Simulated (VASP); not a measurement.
# CsI (Pm-3m) in VASP: a series of runs

The runs below take CsI through single point, with LDA, HSE06.

Everything below comes from runs of VASP 6.6.1. Logs are shortened: lines on timing, memory, paths and dates and some standing lists are left out, and cuts for length are marked.

## 1. The cell of the first run

Symmetry: Pm-3m, No. 221, cubic system. Conventional cell: a = 4.608 Å, b = 4.608 Å, c = 4.608 Å, α = 90.00°, β = 90.00°, γ = 90.00°. Cs (site symmetry m-3m) has 8 I at 3.99 Å and 6 Cs at 4.61 Å within 5.2 Å. Within 5.2 Å of I (site symmetry m-3m) lie 8 Cs at 3.99 Å and 6 I at 4.61 Å.

## 2. Single point, LDA

File INCAR:

```
PREC = Accurate
ENCUT = 500
EDIFF = 1E-6
ISMEAR = 0
SIGMA = 0.01
LREAL = False
LASPH = True
NELM = 120
ALGO = Normal
ISIF = 2
LWAVE = False
LCHARG = False
NBANDS = 15
GGA_COMPAT = False
```

File KPOINTS:

```
regular mesh
0
Gamma
  2 2 2
```

File POSCAR:

```
CsI
1.0
    4.6080833777      0.0000000000      0.0000000000
    0.0000000000      4.6080833777      0.0000000000
    0.0000000000      0.0000000000      4.6080833777
Cs I
1 1
Direct
    0.0000000000      0.0000000000      0.0000000000
    0.5000000000      0.5000000000      0.5000000000
```

Potentials or basis: VASP PAW LDA potentials, release 64 (Cs_sv, I).

Launch:

```bash
$ cat potpaw_LDA.64/Cs_sv/POTCAR potpaw_LDA.64/I/POTCAR > POTCAR
$ mpirun -np 1 vasp_std > vasp.out
```

OUTCAR:

```text
PREC = Accurate
   ENCUT = 500
   EDIFF = 1E-6
   ISMEAR = 0
   LREAL = False
   LASPH = True
   NELM = 120
   ISIF = 2

 ion  position               nearest neighbor table
   1  0.000  0.000  0.000-
   2  0.500  0.500  0.500-

  LATTYP: Found a simple cubic cell.
 ALAT       =     4.6080833777

  Lattice vectors:

 A1 = (   4.6080833777,   0.0000000000,   0.0000000000)
 A2 = (   0.0000000000,   4.6080833777,   0.0000000000)
 A3 = (   0.0000000000,   0.0000000000,   4.6080833777)

Analysis of symmetry for initial positions (statically):
=====================================================================
 Subroutine PRICEL returns:
 Original cell was already a primitive cell.

 Routine SETGRP: Setting up the symmetry group for a
 simple cubic supercell.

 Subroutine GETGRP returns: Found 48 space group operations
 (whereof 48 operations were pure point group operations)
 out of a pool of 48 trial point group operations.

The static configuration has the point symmetry O_h .

Analysis of symmetry for dynamics (positions and initial velocities):
=====================================================================
 Subroutine PRICEL returns:
 Original cell was already a primitive cell.

 Routine SETGRP: Setting up the symmetry group for a
 simple cubic supercell.

 Subroutine GETGRP returns: Found 48 space group operations
 (whereof 48 operations were pure point group operations)
 out of a pool of 48 trial point group operations.

The dynamic configuration has the point symmetry O_h .

 Subroutine INISYM returns: Found 48 space group operations
 (whereof 48 operations are pure point group operations),
 and found     1 'primitive' translations

----------------------------------------------------------------------------------------

                                     Primitive cell

  volume of cell :      97.8500

  direct lattice vectors                    reciprocal lattice vectors
     4.608083378  0.000000000  0.000000000     0.217009962  0.000000000  0.000000000
     0.000000000  4.608083378  0.000000000     0.000000000  0.217009962  0.000000000
     0.000000000  0.000000000  4.608083378     0.000000000  0.000000000  0.217009962

  length of vectors
     4.608083378  4.608083378  4.608083378     0.217009962  0.217009962  0.217009962

  position of ions in fractional coordinates (direct lattice)
     0.000000000  0.000000000  0.000000000
     0.500000000  0.500000000  0.500000000

  ion indices of the primitive-cell ions
   primitive index   ion index
                 1           1
                 2           2

----------------------------------------------------------------------------------------

 KPOINTS: regular mesh

Automatic generation of k-mesh.
 Grid dimensions read from file:
 generate k-points for:    2    2    2

 Generating k-lattice:

  Cartesian coordinates                     Fractional coordinates (reciprocal lattice)
     0.108504981  0.000000000  0.000000000     0.500000000  0.000000000  0.000000000
     0.000000000  0.108504981  0.000000000     0.000000000  0.500000000  0.000000000
     0.000000000  0.000000000  0.108504981     0.000000000  0.000000000  0.500000000

  Length of vectors
     0.108504981  0.108504981  0.108504981

  Shift w.r.t. Gamma in fractional coordinates (k-lattice)
     0.000000000  0.000000000  0.000000000

 Subroutine IBZKPT returns following result:
 ===========================================

 Found      4 irreducible k-points:

 Following reciprocal coordinates:
            Coordinates               Weight
  0.000000  0.000000  0.000000      1.000000
  0.500000  0.000000  0.000000      3.000000
  0.500000  0.500000  0.000000      3.000000
  0.500000  0.500000  0.500000      1.000000
   k-points           NKPTS =      4   k-points in BZ     NKDIM =      4   number of bands    NBANDS=     15
   number of dos      NEDOS =    301   number of ions     NIONS =      2
   total plane-waves  NPLWV =  46656
   dimension x,y,z NGX =    36 NGY =   36 NGZ =   36
   dimension x,y,z NGXF=    72 NGYF=   72 NGZF=   72
   ions per type =               1   1
   NGX,Y,Z   is equivalent  to a cutoff of  12.99, 12.99, 12.99 a.u.
   NGXF,Y,Z  is equivalent  to a cutoff of  25.98, 25.98, 25.98 a.u.
 SYSTEM =  unknown system
   PREC   = accura    normal or accurate (medium, high low for compatibility)
   ISTART =      0    job   : 0-new  1-cont  2-samecut
   ICHARG =      2    charge: 1-file 2-atom 10-const
   ISPIN  =      1    spin polarized calculation?
   LNONCOLLINEAR =      F non collinear calculations
   LSORBIT =      F    spin-orbit coupling
   LASPH  =      T    aspherical Exc in radial PAW
   ENCUT  =  500.0 eV  36.75 Ry    6.06 a.u.   8.40  8.40  8.40*2*pi/ulx,y,z
   NELM   =    120;   NELMIN=  2; NELMDL= -5     # of ELM steps
   EDIFF  = 0.1E-05   stopping-criterion for ELM
   LREAL  =      F    real-space projection
   EDIFFG = 0.1E-04   stopping-criterion for IOM
   NSW    =      0    number of steps for IOM
   IBRION =     -1    ionic relax: 0-MD 1-quasi-New 2-CG
   NFREE  =      0    steps in history (QN), initial steepest desc. (CG)
   ISIF   =      2    stress and relaxation
   ISYM   =      2    0-nonsym 1-usesym 2-fastsym
   POTIM  = 0.5000    time-step for ionic-motion
   TEBEG  =    0.0;   TEEND  =   0.0 temperature during run
   PSTRESS=    0.0 pullay stress
   NELECT =      16.0000    total number of electrons
   NUPDOWN=      -1.0000    fix difference up-down
   EMIN   =  10.00;   EMAX   =-10.00  energy-range for DOS
   EFERMI =   0.00;   METHOD = LEGACY
   ISMEAR =     0;   SIGMA  =   0.01  broadening in eV -4-tet -1-fermi 0-gaus
   EFERMI_NEDOS =   21; number of points for ismear=-14 and -15
   IALGO  =     38    algorithm
   IMIX   =      4    mixing-type and parameters
     AMIX     =   0.40;   BMIX     =  1.00
     AMIX_MAG =   1.60;   BMIX_MAG =  1.00
  volume/ion in A,a.u.               =      48.93       330.16
  Fermi-wavevector in a.u.,A,eV,Ry     =   0.895216  1.691713 10.903868  0.801412
  Thomas-Fermi vector in A             =   2.017520
   LORBIT       =      0    0 simple, 1 ext, 2 COOP (PROOUT), +10 PAW based schemes
   GGA     = CA    functional components
   LHFCALC =     F    Hartree Fock is set to
   AEXX    =    0.0000 exact exchange contribution
   IVDW    =     0    specifies the selected vdW correction
   LEPSILON=     F    determine dielectric tensor
   LRPA    =     F    only Hartree local field effects (RPA)
 non-spin polarized calculation
 Gauss-broadening in eV      SIGMA  =   0.01
  energy-cutoff  :      500.00
  volume of cell :       97.85
 maximum number of plane-waves:      2517
 NGX is ok and might be reduce to    36

 number of electron      16.0000002 magnetization

 Free energy of the ion-electron system (eV)
  ---------------------------------------------------
  ext. energy  EPLUGINS =         0.00000000
  ---------------------------------------------------
  free energy    TOTEN  =        -5.89300626 eV

  energy without entropy =       -5.89300626  energy(sigma->0) =       -5.89300626

 E-fermi :   0.7109     XC(G=0):  -7.9511

 val. band max:        0.6109055186   @ k =   0.5000   0.5000   0.0000
 cond. band min:       3.9672685966   @ k =   0.0000   0.0000   0.0000
 fundamental gap:      3.3563630780
 Fermi energy:         0.7108544602

 k-point     1 :       0.0000    0.0000    0.0000
  band No.  band energies     occupation
      1     -19.9169      2.00000
      2     -10.0418      2.00000
      3      -6.6136      2.00000
      4      -6.6136      2.00000
      5      -6.6136      2.00000
      6       0.5108      2.00000
      7       0.5108      2.00000
      8       0.5108      2.00000
      9       3.9673      0.00000
     10       4.4994      0.00000
     11       4.4994      0.00000
     12       8.0992      0.00000
     13       8.0992      0.00000
     14       8.0992      0.00000
     15      10.5562      0.00000

 k-point     2 :       0.5000    0.0000    0.0000
  band No.  band energies     occupation
      1     -19.8942      2.00000
      2     -10.0541      2.00000
      3      -6.7541      2.00000
      4      -6.5542      2.00000
      5      -6.5542      2.00000
      6      -0.9845      2.00000
      7       0.3628      2.00000
      8       0.3628      2.00000
      9       5.4588      0.00000
     10       6.6417      0.00000
     11       6.8959      0.00000
     12       7.2041      0.00000
     13       8.1781      0.00000
     14       8.1781      0.00000
     15       8.7043      0.00000

 k-point     3 :       0.5000    0.5000    0.0000
  band No.  band energies     occupation
      1     -19.8737      2.00000
      2      -9.8787      2.00000
      3      -6.9658      2.00000
      4      -6.9658      2.00000
      5      -6.5163      2.00000
      6      -0.2674      2.00000
      7      -0.2674      2.00000
      8       0.6109      2.00000
      9       4.4843      0.00000
     10       5.2155      0.00000
     11       6.4449      0.00000
     12       6.4449      0.00000
     13       9.7592      0.00000
     14       9.7592      0.00000
     15       9.7777      0.00000

 k-point     4 :       0.5000    0.5000    0.5000
  band No.  band energies     occupation
      1     -19.8542      2.00000
      2      -9.7794      2.00000
      3      -6.8617      2.00000
      4      -6.8617      2.00000
      5      -6.8617      2.00000
      6      -0.7002      2.00000
      7      -0.7002      2.00000
      8      -0.7002      2.00000
      9       7.3824      0.00000
     10       7.3824      0.00000
     11       7.3824      0.00000
     12       8.1153      0.00000
     13       8.1153      0.00000
     14       8.1153      0.00000
     15      10.0943      0.00000

------------------------ aborting loop because EDIFF is reached ----------------------------------------

  FORCE on cell =-STRESS in cart. coord.  units (eV):
  Direction    XX          YY          ZZ          XY          YZ          ZX
  --------------------------------------------------------------------------------------
  -------------------------------------------------------------------------------------
  Total       -0.4430032     -0.4430032     -0.4430032     -0.0000000      0.0000000      0.0000000
  in kB       -7.2536480     -7.2536480     -7.2536480     -0.0000000      0.0000000      0.0000000
  external PRESSURE =      -7.2536480 kB  Pullay stress =       0.0000000 kB

 VOLUME and BASIS-vectors are now :
 -----------------------------------------------------------------------------
  energy-cutoff  :      500.00
  volume of cell :       97.85
      direct lattice vectors                 reciprocal lattice vectors
     4.608083378  0.000000000  0.000000000     0.217009962  0.000000000  0.000000000
     0.000000000  4.608083378  0.000000000     0.000000000  0.217009962  0.000000000
     0.000000000  0.000000000  4.608083378     0.000000000  0.000000000  0.217009962

 POSITION                                       TOTAL-FORCE (eV/Angst)
 -----------------------------------------------------------------------------------
      0.00000      0.00000      0.00000         0.000000      0.000000      0.000000
      2.30404      2.30404      2.30404         0.000000      0.000000      0.000000
 -----------------------------------------------------------------------------------
    total drift:                               -0.000000      0.000000      0.000000

  FREE ENERGIE OF THE ION-ELECTRON SYSTEM (eV)
  ---------------------------------------------------
  free  energy   TOTEN  =        -5.8930062608 eV

  energy  without entropy=       -5.8930062608  energy(sigma->0) =       -5.89300626
```

Run time: 12 s. Hardware: 1 thread of Intel Xeon 8259CL, shared host; peak memory 0.13 GiB.

Results:

| Property | Result |
| --- | --- |
| Free energy | -5.8930 eV |
| Pressure | -0.7 GPa |
| Band gap on the k mesh | 3.36 eV (least direct gap 3.46 eV) |

Caveat: the k points lie up to 0.68 Å⁻¹ apart; spin-orbit coupling is left out, which moves the levels of the heavy elements. A k mesh can miss the band edges.

## 3. Single point, HSE06

POSCAR is that of step 2.

File INCAR.step1:

```
SYSTEM = CsI
  PREC = Accurate
  ENCUT = 400
  EDIFF = 1E-5
  ISMEAR = 0
  SIGMA = 0.01
  LREAL = .FALSE.
  LASPH = .TRUE.
  NELM = 120
  ALGO = Normal
  ISIF = 2
  LWAVE = .TRUE.
  LCHARG = .FALSE.
  GGA = PE
  NBANDS = 15
  GGA_COMPAT = .FALSE.
```

File INCAR.step2:

```
SYSTEM = CsI
  PREC = Accurate
  ENCUT = 400
  EDIFF = 1E-6
  ISMEAR = 0
  SIGMA = 0.01
  LREAL = .FALSE.
  LASPH = .TRUE.
  NELM = 120
  ALGO = Normal
  ISIF = 2
  LWAVE = .FALSE.
  LCHARG = .FALSE.
  GGA = PE
  LHFCALC = .TRUE.
  HFSCREEN = 0.2079
  PRECFOCK = Normal
  ISTART = 1
  NBANDS = 15
  GGA_COMPAT = .FALSE.
```

File KPOINTS:

```
regular mesh
0
G
  2 2 2
  0 0 0
```

Potentials or basis: VASP PAW PBE potentials, release 64 (Cs_sv, I).

Launch:

```bash
$ cat potpaw_PBE.64/Cs_sv/POTCAR potpaw_PBE.64/I/POTCAR > POTCAR
$ cp INCAR.step1 INCAR
$ mpirun -np 1 vasp_std > vasp.out
$ cp INCAR.step2 INCAR
$ mpirun -np 1 vasp_std > vasp.out
```

Wall time 64 s (1 thread of Intel Xeon 8259CL, shared host); peak memory 0.25 GiB.

Results (log left out):

- Free energy: -6.1590 eV
- Pressure: 0.8 GPa
- Band gap on the k mesh: 4.79 eV (least direct gap 4.88 eV)

Levels at points of the mesh, in eV from the valence-band top:
| k point | band 6 | band 7 | band 8 | band 9 | band 10 | band 11 |
| --- | --- | --- | --- | --- | --- | --- |
| (0.00, 0.00, 0.00) | -0.10 | -0.10 | -0.10 | 4.79 | 5.17 | 5.17 |
| (0.50, 0.00, 0.00) | -1.54 | -0.24 | -0.24 | 6.22 | 7.41 | 7.69 |
| (0.50, 0.50, 0.00) | -0.88 | -0.88 | 0.00 | 5.19 | 5.92 | 7.13 |
| (0.50, 0.50, 0.50) | -1.29 | -1.29 | -1.29 | 8.09 | 8.09 | 8.09 |

Caveat: the k points lie up to 0.68 Å⁻¹ apart; the PAW data sets were made with another functional, which shifts forces and pressure a little; spin-orbit coupling is left out, which moves the levels of the heavy elements. A k mesh can miss the band edges.
